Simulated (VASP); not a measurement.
A run of VASP 6.6.1 is set up as follows.

The input INCAR:

```
PREC     = Accurate       # precision mode
ENCUT    = 600            # plane-wave cutoff, eV
EDIFF    = 1E-6           # SCF threshold, eV
ISMEAR   = 0              # smearing method
SIGMA    = 0.1            # smearing width, eV
LREAL    = F              # projectors in reciprocal space
LASPH    = T              # aspherical terms in the spheres
NELM     = 60             # most SCF steps
ALGO     = Normal         # electronic algorithm
ISIF     = 3              # what is computed and relaxed
LWAVE    = F              # write WAVECAR
LCHARG   = F              # write CHGCAR
GGA      = PE             # functional
IBRION   = 2              # ionic algorithm
NSW      = 90             # ionic steps
EDIFFG   = -0.04          # ionic threshold
```

The input KPOINTS:

```
regular mesh
0
Gamma
  6 4 2
```

The input POSCAR:

```
ScAsS
1.0
    3.6935278948      0.0000000000      0.0000000000
   -0.0377771573      4.0747935538      0.0000000000
   -1.1589885822     -0.0775324585      8.5830807093
Sc As S
2 2 2
Direct
    0.1694582280      0.3971230235      0.0208599712
    0.3254888786      0.6100210897      0.4686546833
    0.6482262203      0.8868224579      0.9981233500
    0.8800924245      0.1196999465      0.5332945743
    0.2318223350      0.3810643867      0.7385370658
    0.7449119137      0.6052690956      0.2405303556
```

Potentials or basis: VASP PAW PBE potentials, release 64 (Sc_sv, As, S).

Run with:

```console
$ cat potpaw_PBE.64/Sc_sv/POTCAR potpaw_PBE.64/As/POTCAR potpaw_PBE.64/S/POTCAR > POTCAR
$ mpirun -np 1 vasp_std > vasp.out
```

Problem. Estimate the relaxed volume.

Solution. 21.12 Å³/atom.

Problem. Estimate the relaxed cell.

Solution. a = 3.639 Å, b = 3.975 Å, c = 8.914 Å, α = 89.63°, β = 100.67°, γ = 90.19°.

Problem. What does it give for the space group after relaxing (to 0.1 Å)?

Solution. P1 (No. 1).

Problem. What does it give for the band gap on the k mesh?

Solution. 0.25 eV.

Step by step:
```tsv
step	energy change (eV)	largest force (eV/Å)	pressure (GPa)	volume (Å³)
1	0.0000	0.2625	0.41	129.18
2	-0.0096	0.1456	-0.29	130.21
3	-0.0106	0.1614	-0.61	130.69
4	-0.0171	0.1426	-0.12	129.85
5	-0.0178	0.1537	0.11	129.45
6	-0.0223	0.1210	0.11	129.32
7	-0.0297	0.1301	0.07	128.92
8	-0.0349	0.0807	-0.05	129.04
9	-0.0363	0.1406	-0.12	129.13
10	-0.0403	0.1251	-0.06	128.89
11	-0.0461	0.1911	0.08	128.16
12	-0.0500	0.1882	0.06	128.08
13	-0.0619	0.1921	0.00	127.82
14	-0.0867	0.2725	0.03	127.29
15	-0.0154	1.1538	1.18	126.17
16	-0.0912	0.3207	0.08	127.16
17	-0.0916	0.5464	0.41	126.67
18	-0.0959	0.4072	0.17	126.96
19	-0.0964	0.4551	0.24	126.86
20	-0.0984	0.4697	0.26	126.84
21	-0.1014	0.5070	0.31	126.79
22	-0.1060	0.4920	0.26	126.85
23	-0.1188	0.4509	0.13	127.00
24	-0.1400	0.3793	-0.10	127.31
25	-0.1667	0.3343	-0.48	127.92
26	-0.1660	0.5540	-1.01	129.07
27	-0.1748	0.4317	-0.79	128.49
28	-0.1941	0.3541	-0.39	127.68
29	-0.2147	0.3205	0.71	125.72
30	-0.2318	0.2971	0.12	126.49
31	-0.2404	0.3427	-0.62	127.52
32	-0.2577	0.1696	-0.21	126.73
33	-0.2622	0.1558	0.16	126.11
34	-0.2659	0.1017	-0.02	126.37
35	-0.2671	0.1139	-0.17	126.61
36	-0.2693	0.0549	0.16	126.23
37	-0.2694	0.0624	0.23	126.15
38	-0.2709	0.0453	-0.04	126.68
39	-0.2710	0.0434	-0.13	126.86
40	-0.2719	0.0330	0.00	126.70
```

A k mesh can miss the band edges.

Cost: the PBE cell relaxation behind this (6 atoms in its input) took 24 min (wall time) on one MPI rank of AMD EPYC 9R45 (Zen 5). The host was shared, so the time is rough.
